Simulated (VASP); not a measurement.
Input of a VASP 6.6.1 run:

The input INCAR:

```
SYSTEM = CoO
PREC = Accurate
ENCUT = 520
EDIFF = 1E-7
ISMEAR = -1
SIGMA = 0.05
LREAL = .FALSE.
LASPH = .TRUE.
NELM = 80
ALGO = Normal
ISIF = 2
LWAVE = .FALSE.
LCHARG = .FALSE.
GGA = PS
NBANDS = 14
```

The input KPOINTS:

```
regular mesh
0
G
  10 10 10
  0 0 0
```

The input POSCAR:

```
CoO
1.0
    1.6022198417      0.9250420569      2.5664708903
   -1.6022198417      0.9250420569      2.5664708903
    0.0000000000     -1.8500841138      2.5664708903
Co O
1 1
Direct
    0.9989783200      0.9989783200      0.9989783200
    0.7510210300      0.7510210300      0.7510210300
```

Potentials or basis: VASP PAW PBE potentials, release 64 (Co, O).

Run with:

```sh
$ cat potpaw_PBE.64/Co/POTCAR potpaw_PBE.64/O/POTCAR > POTCAR
$ mpirun -np 1 vasp_std > vasp.out
```

Task: Estimate the pressure.

Result: -21.6 GPa.

Task: What does it give for the largest force?

Result: 0.179 eV/Å.

Forces on the atoms (eV/Å):
```
Co   0.000  0.000  0.179
O    0.000  0.000 -0.179
```

Caveat: the PAW data sets were made with another functional, which shifts forces and pressure a little; an odd number of electrons without spin polarisation forces a metal; a magnetic or distorted state may lie lower; the run has no spin polarisation; semilocal functionals often make such compounds metallic where correlation or magnetic order opens a gap, which also shifts bond lengths. Spin polarisation is off, so any magnetic state and its effect on volume and gap are missing.

Timing: the PBEsol single point behind this (2 atoms in its input) took 17 s of wall time on one MPI rank of Intel Xeon Platinum 8488C (Sapphire Rapids). The host was shared with other jobs.
